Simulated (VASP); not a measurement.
# BAs (I-4m2) in VASP: further runs, part 3 of 3

VASP 6.6.1. Earlier steps stand in the parts before.

### 6 Relaxation of the atoms, LDA (strained cell)

File INCAR:

```
SYSTEM = BAs
  PREC = Accurate
  ENCUT = 450
  EDIFF = 1E-7
  ISMEAR = 0
  SIGMA = 0.02
  LREAL = .False.
  LASPH = .True.
  NELM = 120
  ALGO = Normal
  ISIF = 2
  LWAVE = .False.
  LCHARG = .False.
  IBRION = 2
  NSW = 60
  EDIFFG = -0.002
  GGA_COMPAT = .False.
  NELMIN = 4
```

File KPOINTS:

```
Automatic mesh
0
Gamma
  8 8 8
  0 0 0
```

File POSCAR:

```
BAs
1.0
    0.0000000000      2.3896479835      2.3517921739
    2.3896479835      0.0000000000      2.3517921739
    2.3896479835      2.3896479835      0.0000000000
B As
1 1
Direct
    0.0000000000      0.0000000000      0.0000000000
    0.2500000000      0.2500000000      0.2500000000
```

Potentials or basis: VASP PAW LDA potentials, release 64 (B, As).

Started as:

```bash
$ cat potpaw_LDA.64/B/POTCAR potpaw_LDA.64/As/POTCAR > POTCAR
$ mpirun -np 1 vasp_std > vasp.out
```

OUTCAR:

```text
SYSTEM = BAs
   PREC = Accurate
   ENCUT = 450
   EDIFF = 1E-7
   ISMEAR = 0
   LREAL = .False.
   LASPH = .True.
   NELM = 120
   ISIF = 2
   IBRION = 2
   NSW = 60
   EDIFFG = -0.002
   NELMIN = 4

 ion  position               nearest neighbor table
   1  0.000  0.000  0.000-   2 2.06   2 2.06   2 2.06   2 2.06
   2  0.250  0.250  0.250-   1 2.06   1 2.06   1 2.06   1 2.06

  LATTYP: Found a body centered tetragonal cell.
 ALAT       =     3.3794725876
 C/A-ratio  =     1.3918101792

  Lattice vectors:

 A1 = (   0.0000000000,  -2.3896479835,  -2.3517921739)
 A2 = (   0.0000000000,   2.3896479835,  -2.3517921739)
 A3 = (   2.3896479835,   0.0000000000,   2.3517921739)

Analysis of symmetry for initial positions (statically):
=====================================================================
 Subroutine PRICEL returns:
 Original cell was already a primitive cell.

 Routine SETGRP: Setting up the symmetry group for a
 body centered tetragonal supercell.

 Subroutine GETGRP returns: Found  8 space group operations
 (whereof  8 operations were pure point group operations)
 out of a pool of 16 trial point group operations.

The static configuration has the point symmetry D_2d.

Analysis of symmetry for dynamics (positions and initial velocities):
=====================================================================
 Subroutine PRICEL returns:
 Original cell was already a primitive cell.

 Routine SETGRP: Setting up the symmetry group for a
 body centered tetragonal supercell.

 Subroutine GETGRP returns: Found  8 space group operations
 (whereof  8 operations were pure point group operations)
 out of a pool of 16 trial point group operations.

The dynamic configuration has the point symmetry D_2d.

 Subroutine INISYM returns: Found  8 space group operations
 (whereof  8 operations are pure point group operations),
 and found     1 'primitive' translations
[... 117 lines left out ...]
  Fermi-wavevector in a.u.,A,eV,Ry     =   1.093300  2.066037 16.263101  1.195304
  Thomas-Fermi vector in A             =   2.229582
   LORBIT       =      0    0 simple, 1 ext, 2 COOP (PROOUT), +10 PAW based schemes
   GGA     = CA    functional components
   LHFCALC =     F    Hartree Fock is set to
   AEXX    =    0.0000 exact exchange contribution
   IVDW    =     0    specifies the selected vdW correction
   LEPSILON=     F    determine dielectric tensor
   LRPA    =     F    only Hartree local field effects (RPA)
 conjugate gradient relaxation of ions
 non-spin polarized calculation
 Gauss-broadening in eV      SIGMA  =   0.02
  energy-cutoff  :      450.00
  volume of cell :       26.86
 maximum number of plane-waves:       594
   NGX = 11   NGY = 11   NGZ = 11

 number of electron       8.0000000 magnetization

 Free energy of the ion-electron system (eV)
  ---------------------------------------------------
  ext. energy  EPLUGINS =         0.00000000
  ---------------------------------------------------
  free energy    TOTEN  =       -12.92019156 eV

  energy without entropy =      -12.92019156  energy(sigma->0) =      -12.92019156

 E-fermi :   6.5836     XC(G=0): -10.8445

 val. band max:        6.4251103774   @ k =   0.0000   0.0000   0.0000
 cond. band min:       7.3086683265   @ k =   0.3750   0.3750   0.0000
 fundamental gap:      0.8835579490
 Fermi energy:         6.5835565039

 k-point     1 :       0.0000    0.0000    0.0000
  band No.  band energies     occupation
      1      -9.1862      2.00000
      2       6.2721      2.00000
      3       6.2721      2.00000
      4       6.4251      2.00000
      5       9.5241      0.00000
      6       9.6265      0.00000
      7       9.6265      0.00000
      8      11.1992      0.00000
[... 243 lines left out ...]
 k-point    24 :       0.3750    0.0000    0.1250
  band No.  band energies     occupation
      1      -7.2384      2.00000
      2      -0.3278      2.00000
      3       3.8258      2.00000
      4       4.0390      2.00000
      5       9.5497      0.00000
      6      11.2524      0.00000
      7      12.4388      0.00000
      8      13.6890      0.00000

 [... further k-points ...]

------------------------ aborting loop because EDIFF is reached ----------------------------------------

  FORCE on cell =-STRESS in cart. coord.  units (eV):
  Direction    XX          YY          ZZ          XY          YZ          ZX
  --------------------------------------------------------------------------------------
  -------------------------------------------------------------------------------------
  Total       -0.3599487     -0.3599487      0.1880002      0.0000000      0.0000000      0.0000000
  in kB      -21.4711077    -21.4711077     11.2142991      0.0000000      0.0000000      0.0000000
  external PRESSURE =     -10.5759721 kB  Pullay stress =       0.0000000 kB

 VOLUME and BASIS-vectors are now :
 -----------------------------------------------------------------------------
  energy-cutoff  :      450.00
  volume of cell :       26.86
      direct lattice vectors                 reciprocal lattice vectors
     0.000000000  2.389647984  2.351792174    -0.209235839  0.209235839  0.212603820
     2.389647984  0.000000000  2.351792174     0.209235839 -0.209235839  0.212603820
     2.389647984  2.389647984  0.000000000     0.209235839  0.209235839 -0.212603820

 POSITION                                       TOTAL-FORCE (eV/Angst)
 -----------------------------------------------------------------------------------
      0.00000      0.00000      0.00000         0.000000      0.000000     -0.000000
      1.19482      1.19482      1.17590        -0.000000     -0.000000      0.000000
 -----------------------------------------------------------------------------------
    total drift:                                0.000000      0.000000      0.000000

  FREE ENERGIE OF THE ION-ELECTRON SYSTEM (eV)
  ---------------------------------------------------
  free  energy   TOTEN  =       -12.9201915557 eV

  energy  without entropy=      -12.9201915557  energy(sigma->0) =      -12.92019156

 reached required accuracy - stopping structural energy minimisation
```

CONTCAR:

```text
BAs
   1.00000000000000
     0.0000000000000000    2.3896479835000002    2.3517921738999998
     2.3896479835000002    0.0000000000000000    2.3517921738999998
     2.3896479835000002    2.3896479835000002    0.0000000000000000
  B               As
     1     1
Direct
     0.0000000000000000    0.0000000000000000    0.0000000000000000
     0.2500000000000000    0.2500000000000000    0.2500000000000000

  0.00000000E+00  0.00000000E+00  0.00000000E+00
  0.00000000E+00  0.00000000E+00  0.00000000E+00
```

It took 14 s on 1 thread of Intel Xeon 8259CL, shared host; peak memory 0.13 GiB.

Results:

```yaml
Free_energy: -12.9202 eV
Pressure_after_relaxing: -1.1 GPa
Band_gap_on_the_k_mesh: 0.88 eV (least direct gap 3.10 eV)
```

Final structure:
```
B As
1.0
     0.00000    2.38965    2.35179
     2.38965    0.00000    2.35179
     2.38965    2.38965    0.00000
B As
1 1
Direct
  0.00000 0.00000 0.00000
  0.25000 0.25000 0.25000
```

Levels at points of the mesh, in eV from the valence-band top:
```tsv
k point	band 2	band 3	band 4	band 5	band 6	band 7
(0.00, 0.00, 0.00)	-0.15	-0.15	0.00	3.10	3.20	3.20
(0.50, 0.00, 0.00)	-8.96	-2.04	-1.85	2.66	4.60	4.75
(0.50, 0.50, 0.00)	-8.52	-4.34	-4.34	1.09	1.17	11.28
(0.50, 0.00, 0.50)	-8.65	-4.20	-4.17	1.29	1.36	11.14
```

Caveat: the cell differs from its parent crystal (strained cell).

### 7 The runs side by side

| task | cell | cutoff (eV) | smearing | gap on the mesh (eV) | pressure (GPa) |
| --- | --- | --- | --- | --- | --- |
| single point | a = 3.353, b = 3.353, c = 3.379 Å, angles 59.7, 59.7, 60.5°, 2 atoms | 500 | gaussian 0.02 eV | 0.88 | -1.1 |
| single point | a = 3.355, b = 3.355, c = 3.379 Å, angles 59.8, 59.8, 60.5°, 2 atoms | 500 | gaussian 0.02 eV | 0.90 | -1.2 |
| single point | a = 3.354, b = 3.354, c = 3.379 Å, angles 59.7, 59.7, 60.5°, 2 atoms | 500 | gaussian 0.02 eV | 0.89 | -1.2 |
| single point | a = 3.354, b = 3.354, c = 3.379 Å, angles 59.7, 59.7, 60.5°, 2 atoms | 500 | gaussian 0.01 eV | 0.89 | -1.2 |
| relaxation of the atoms | atoms relaxed from a = 3.353, b = 3.353, c = 3.379 Å, angles 59.7, 59.7, 60.5°, 2 atoms | 450 | gaussian 0.02 eV | 0.88 | -1.1 |

Alike in all rows: level LDA; potentials or basis VASP PAW LDA potentials, release 64 (B, As); no spin polarisation; k mesh 8 × 8 × 8.

Absolute energies hang on the potentials; compare differences alone.
